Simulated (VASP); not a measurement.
BN:

```
CELL_PARAMETERS angstrom
2.50643 0.00000 0.00000
-1.25321 2.17063 0.00000
0.00000 0.00000 6.61412
ATOMIC_POSITIONS crystal
B 0.33333 0.66667 0.25000
B 0.66667 0.33333 0.75000
N 0.33333 0.66667 0.75000
N 0.66667 0.33333 0.25000
```

```yaml
Program: VASP 6.6.1
Task: relaxation of cell and atoms
Functional: PBE
Potentials_or_basis: VASP PAW PBE potentials, release 64 (B_h, N_h)
Cutoff: 1330 eV
k_mesh: 12 × 12 × 4
Occupations: gaussian, width 0.02 eV
Spin: no spin polarisation
```

At the start: pressure 2.5 GPa; volume 9.00 Å³/atom.

How do energy, volume and symmetry change on relaxing?

Over 9 steps the energy falls by 11.8 meV/atom and the volume is 11.02 Å³/atom (+22.5 %); space group P6_3/mmc (No. 194, to 0.1 Å) before and after.

The path:
| step | energy change (eV) | largest force (eV/Å) | pressure (GPa) | volume (Å³) |
| --- | --- | --- | --- | --- |
| 1 | 0.0000 | 0.0000 | 2.45 | 35.98 |
| 2 | -0.0021 | 0.0000 | -1.91 | 36.71 |
| 3 | -0.0034 | 0.0000 | -0.26 | 36.43 |
| 4 | -0.0090 | 0.0000 | -0.23 | 36.76 |
| 5 | -0.0222 | 0.0000 | -0.10 | 37.74 |
| 6 | -0.0376 | 0.0000 | 0.31 | 39.70 |
| 7 | -0.0459 | 0.0000 | 1.32 | 43.59 |
| 8 | -0.0356 | 0.0000 | -3.84 | 45.64 |
| 9 | -0.0471 | 0.0000 | -0.02 | 44.09 |

Final structure:
```
CELL_PARAMETERS angstrom
2.51172 0.00000 0.00000
-1.25586 2.17521 0.00000
0.00000 0.00000 8.07053
ATOMIC_POSITIONS crystal
B 0.33333 0.66667 0.25000
B 0.66667 0.33333 0.75000
N 0.33333 0.66667 0.75000
N 0.66667 0.33333 0.25000
```

Caveat: the volume moved by over 15 % at a fixed basis, so the end points are rough; this functional lacks dispersion, which binds layers or chains, so the pressure and a relaxed spacing across them are unreliable.

Cost: the PBE cell relaxation behind this (4 atoms in its input) took 5.8 min on one MPI rank of Intel Xeon 6975P-C (Granite Rapids). Command: `mpirun -np 1 vasp_std > vasp.out`. The host was shared, so the time is rough.
